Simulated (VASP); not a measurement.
Here is a VASP 6.6.1 calculation.

The input INCAR:

```
SYSTEM = BiB
ALGO = Normal ; EDIFF = 1E-7
EDIFFG = -0.005 ; ENCUT = 600
GGA = PE ; IBRION = 2
ISIF = 3 ; ISMEAR = -1
LASPH = .TRUE. ; LCHARG = .FALSE.
LREAL = .FALSE. ; LWAVE = .FALSE.
NELM = 80 ; NSW = 80
PREC = Accurate ; SIGMA = 0.02
```

Contents of KPOINTS:

```
k-points
0
G
  12 12 4
  0 0 0
```

POSCAR

```
BiB
1.0
    3.4974683400      0.0000000000      0.0000000000
   -1.7487341700      3.0288964314      0.0000000000
    0.0000000000      0.0000000000      5.7008733942
B Bi
2 2
Direct
    0.0000000000      0.0000000000      0.0000000000
    0.0000000000      0.0000000000      0.5000000000
    0.3333333333      0.6666666667      0.2500000000
    0.6666666667      0.3333333333      0.7500000000
```

Potentials or basis: VASP PAW PBE potentials, release 64 (B, Bi_d).

The run is started by

```bash
$ cat potpaw_PBE.64/B/POTCAR potpaw_PBE.64/Bi_d/POTCAR > POTCAR
$ mpirun -np 1 vasp_std > vasp.out
```

Problem. What does it give for the space group after relaxing (to 0.1 Å)?

Solution. P6_3/mmc (No. 194).

Problem. Estimate the band gap on the k mesh.

Solution. Zero (bands 18 and 19 overlap by 4.53 eV).

Step by step:
| step | energy change (eV) | largest force (eV/Å) | pressure (GPa) | volume (Å³) |
| --- | --- | --- | --- | --- |
| 1 | 0.0000 | 0.0000 | 28.01 | 60.39 |
| 2 | -0.7326 | 0.0000 | -7.98 | 86.52 |
| 3 | -1.0538 | 0.0000 | 0.24 | 75.10 |
| 4 | -1.0538 | 0.0000 | -0.09 | 75.42 |
| 5 | -1.0585 | 0.0000 | -0.11 | 75.52 |
| 6 | -1.0636 | 0.0000 | -0.14 | 75.78 |
| 7 | -1.0644 | 0.0000 | -0.12 | 75.69 |
| 8 | -1.0645 | 0.0000 | -0.13 | 75.72 |
| 9 | -1.0646 | 0.0000 | 0.10 | 75.49 |
| 10 | -1.0646 | 0.0000 | 0.00 | 75.59 |

Caveat: the volume moved by over 15 % at a fixed basis, so the end points are rough; spin-orbit coupling is left out, which moves the levels of the heavy elements.

Time and hardware: the PBE cell relaxation behind this (4 atoms in its input) took 11 min of wall time on one MPI rank of Intel Xeon 6975P-C (Granite Rapids). The host was shared, so the time is rough.
